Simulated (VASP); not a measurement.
Wanted: the native input for a VASP 6.6.1 run.

- Task: single point
- Functional: PBEsol
- Dispersion: D3(BJ)
- Potentials or basis: VASP PAW PBE potentials, release 64 (Se, W_sv, S)
- Cutoff: 400 eV
- k mesh: 12 × 12 × 1
- Occupations: gaussian, width 0.04 eV
- Spin: no spin polarisation
- Dipole correction: yes
- Further INCAR settings: ALGO = Normal; EDIFF = 1e-06; NBANDS = 35; NELMDL = -8

The structure of W2Se3S (an interface model) lies in POSCAR:

```
W2Se3S
1.0
    3.2108324011      0.0000000000      0.0000000000
   -1.6054162005      2.7806624266      0.0000000000
    0.0000000000      0.0000000000     24.7600000000
Se W S
3 2 1
Direct
    0.6666666667      0.3333333333      0.2975929044
    0.6666666667      0.3333333333      0.4341782527
    0.6666666667      0.3333333333      0.7027366339
    0.3333333333      0.6666666667      0.3659154730
    0.3333333333      0.6666666667      0.6340223148
    0.6666666667      0.3333333333      0.5724203340
```

One way to write it, as run:

INCAR

```
PREC = Accurate
ENCUT = 400
EDIFF = 1E-6
ISMEAR = 0
SIGMA = 0.04
LREAL = F
LASPH = T
NELM = 120
ALGO = Normal
ISIF = 2
LWAVE = F
LCHARG = T
LDIPOL = T
IDIPOL = 3
DIPOL = 0.5 0.5 0.501
GGA = PS
IVDW = 12
LELF = T
LVHAR = T
LVACPOTAV = T
NBANDS = 35
GGA_COMPAT = F
NELMDL = -8
```

KPOINTS

```
regular mesh
0
Gamma
  12 12 1
```

Potentials or basis: VASP PAW PBE potentials, release 64 (Se, W_sv, S).

Launch:

```console
$ cat potpaw_PBE.64/Se/POTCAR potpaw_PBE.64/W_sv/POTCAR potpaw_PBE.64/S/POTCAR > POTCAR
$ mpirun -np 1 vasp_std > vasp.out
```

It gave:

- Largest force: 0.067 eV/Å
- Band gap on the k mesh: 1.15 eV (least direct gap 1.16 eV)
- Dispersion energy per atom: -0.345 eV

Caveat: the PAW data sets were made with another functional, which shifts forces and pressure a little; spin-orbit coupling is left out, which moves the levels of the heavy elements.

Wall time 6.4 min on 1 thread of Intel Xeon 8259CL (shared host), peak memory 0.35 GiB.
